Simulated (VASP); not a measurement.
Crystal: La6N.

```
La N
1.0
     3.73556    0.00000    0.00000
    -1.86778    3.23509    0.00000
     0.00000    0.00000   18.61638
La N
6 1
Cartesian
  1.8678 1.0784 7.8068
  0.0000 2.1567 10.8095
  0.0000 2.1567 1.3949
  1.8678 1.0784 17.2215
  0.0000 0.0000 13.7397
  0.0000 0.0000 4.8767
  0.0000 0.0000 0.0000
```

```yaml
Program: VASP 6.6.1
Task: relaxation of cell and atoms
Functional: PBE
Potentials_or_basis: VASP PAW PBE potentials, release 64 (La, N)
Cutoff: 600 eV
k_mesh: 12 × 12 × 2
Occupations: gaussian, width 0.1 eV
Spin: no spin polarisation
```

At the start: pressure 0.1 GPa; volume 32.14 Å³/atom.

Problem. Where does the relaxation end?

Solution. Over 11 steps the energy falls by 3.4 meV/atom and the volume is 32.38 Å³/atom (+0.7 %); space group P-3m1 (No. 164, to 0.1 Å) before and after.

Step by step:
```
step  energy change (eV)  largest force (eV/Å)  pressure (GPa)  volume (Å³)
   1              0.0000                0.0795            0.14       224.98
   2             -0.0181                0.0730           -0.04       225.86
   3             -0.0209                0.1450           -0.13       226.32
   4             -0.0229                0.0501            0.09       225.49
   5             -0.0229                0.0352            0.13       225.35
   6             -0.0237                0.0215            0.06       226.06
   7             -0.0240                0.0144            0.00       226.58
   8             -0.0240                0.0142            0.00       226.67
   9             -0.0240                0.0135           -0.01       226.73
  10             -0.0240                0.0146           -0.02       226.70
  11             -0.0240                0.0089            0.00       226.63
```

Final structure:
```
CELL_PARAMETERS angstrom
3.70845 0.00000 0.00000
-1.85422 3.21161 0.00000
0.00000 0.00000 19.02847
ATOMIC_POSITIONS crystal
La 0.66667 0.33333 0.41853
La 0.33333 0.66667 0.58147
La 0.33333 0.66667 0.07425
La 0.66667 0.33333 0.92575
La 0.00000 0.00000 0.73766
La 0.00000 0.00000 0.26234
N 0.00000 0.00000 0.00000
```

Timing: the PBE cell relaxation behind this (7 atoms in its input) took 40 min of wall time on one MPI rank of Intel Xeon 6975P-C (Granite Rapids). Launch command: `mpirun -np 1 vasp_std > vasp.out`. The host was shared with other jobs.
